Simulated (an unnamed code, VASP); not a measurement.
**Two plane-wave programs on TaN**

```
Ta N
1.0
     0.00000    0.00000    5.76924
     5.87231    0.00000    0.00000
    -2.93615    5.08557    0.00000
Ta N
8 8
Cartesian
  0.0000 1.6952 1.4423
  0.0000 1.6952 4.3269
  -1.4681 4.2380 1.4423
  -1.4681 4.2380 4.3269
  2.9362 1.6952 1.4423
  2.9362 1.6952 4.3269
  1.4681 4.2380 1.4423
  1.4681 4.2380 4.3269
  1.4681 2.5428 0.0000
  1.4681 2.5428 2.8846
  2.9362 0.0000 0.0000
  2.9362 0.0000 2.8846
  -1.4681 2.5428 0.0000
  -1.4681 2.5428 2.8846
  0.0000 0.0000 0.0000
  0.0000 0.0000 2.8846
```

Alike in both runs: functional r2SCAN; k mesh 6 × 6 × 6; occupations gaussian, width 0.1 eV; no spin polarisation.

The unnamed code relaxed the structure, and its values are those at the end. VASP's run is a single point on that final structure, the one shown.

```csv
,VASP,unnamed code
version,VASP 6.6.1,unnamed code
potentials or method,"VASP PAW PBE potentials, release 64 (Ta_pv, N)","scalar-relativistic, plane waves, PAW"
plane-wave cutoff (eV),520,500
valence electrons in the cell,128,144
```

The unnamed code gave:

* gap on the k mesh at the Fermi level (eV): none
* pressure (GPa): 0.0

Estimate VASP's values.

gap on the k mesh at the Fermi level (eV): none; pressure (GPa): 1.6.

VASP's potentials were made for PBE, not for r2SCAN. A gap of «none» marks a metal or a gap that the smearing closes. VASP's potentials hold 128 valence electrons a cell and the unnamed code's 144, so a difference there can come from the potentials and not from the codes.

Neither program's run includes spin-orbit coupling.

How long it took:

|  | unnamed code | VASP |
| --- | --- | --- |
| wall time | 36 s | not given |
| run on | 2 threads | 1 core |
| processor | Intel Xeon 6975P-C (Granite Rapids) | Intel Xeon 8259CL |
| launch command | `dft run input.yaml --threads 2 --pin off --max-ram 5120MiB --backend cpu --events-out ev --progress --plain --runs-dir out` | `mpirun -np 1 vasp_std > vasp.out` |

Each run was timed once on a host shared with other jobs, which can slow it. The unnamed code's time covers its whole relaxation, of 2 steps. The unnamed code was a development build.
